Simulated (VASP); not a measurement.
A run of VASP 6.6.1 is set up as follows.

INCAR

```
PREC = Accurate ; ENCUT = 500
EDIFF = 1E-6 ; ISMEAR = 0
SIGMA = 0.01 ; LREAL = F
LASPH = T ; NELM = 120
ALGO = Normal ; ISIF = 2
LWAVE = F ; LCHARG = F
GGA = CA ; NBANDS = 16
GGA_COMPAT = F
```

KPOINTS

```
Automatic mesh
0
Gamma
  10 10 10
```

POSCAR

```
InP
1.0
    0.0000000000      2.8953329753      2.8953329753
    2.8953329753      0.0000000000      2.8953329753
    2.8953329753      2.8953329753      0.0000000000
In P
1 1
Direct
    0.0000000000      0.0000000000      0.0000000000
    0.2500000000      0.2500000000      0.2500000000
```

Potentials or basis: VASP PAW LDA potentials, release 64 (In_d, P).

Command:

```sh
$ cat potpaw_LDA.64/In_d/POTCAR potpaw_LDA.64/P/POTCAR > POTCAR
$ mpirun -np 1 vasp_std > vasp.out
```

(1) What does it give for the band gap on the k mesh?

(2) Predict the pressure.

## Answers

(1) 0.71 eV.

(2) 1.4 GPa.

Caveat: semilocal functionals underestimate gaps, and a narrow one can read as zero; spin-orbit coupling is left out, which moves the levels of the heavy elements.

Cost: the LDA single point behind this (2 atoms in its input) needed 24 s of wall time on one MPI rank of Intel Xeon (Emerald Rapids). The host was shared with other jobs, which can slow a run.
